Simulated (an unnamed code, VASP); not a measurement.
**One calculation of MgO, two programs**

```xyz
2
Lattice="0.0210 2.1232 2.1232 2.1232 0.0210 2.1232 2.1232 2.1232 0.0210" Properties=species:S:1:pos:R:3 pbc="T T T"
Mg    0.0000    0.0000    0.0000
O     2.1337    2.1337    2.1337
```

Change from the starting cell: shear_111 strain +1.5%.

Alike in both runs: task single point; functional r2SCAN; k mesh 10 × 10 × 10; no spin polarisation.

|  | VASP | unnamed code |
| --- | --- | --- |
| version | VASP 6.6.1 | unnamed code |
| potentials or method | VASP PAW PBE potentials, release 64 (Mg_sv, O) | plane waves, PAW |
| plane-wave cutoff (eV) | 920 | 500 |
| occupations | gaussian, width 0.01 eV | fixed |
| valence electrons in the cell | 16 | 16 |

```tsv
	VASP	unnamed code	unnamed code less VASP
gap on the k mesh at the Fermi level (eV)	5.51	5.49	-0.017
pressure (GPa)	-1.9	-2.4	-0.48
traceless stress, the component that is largest in VASP (GPa)	-1.54	-1.56	-0.028
```

VASP's potentials were made for PBE, not for r2SCAN.

Run times:

- unnamed code: 4.5 s of wall time on 2 threads of an Arm Neoverse N1, started by `dft run input.yaml --threads 2 --pin off --max-ram 2211MiB --backend cpu --events-out ev --progress --plain --runs-dir out`.

Each time is that of a single run on a shared host, so it is rough. A run may also have computed things that aren't shown. The unnamed code was a development build.
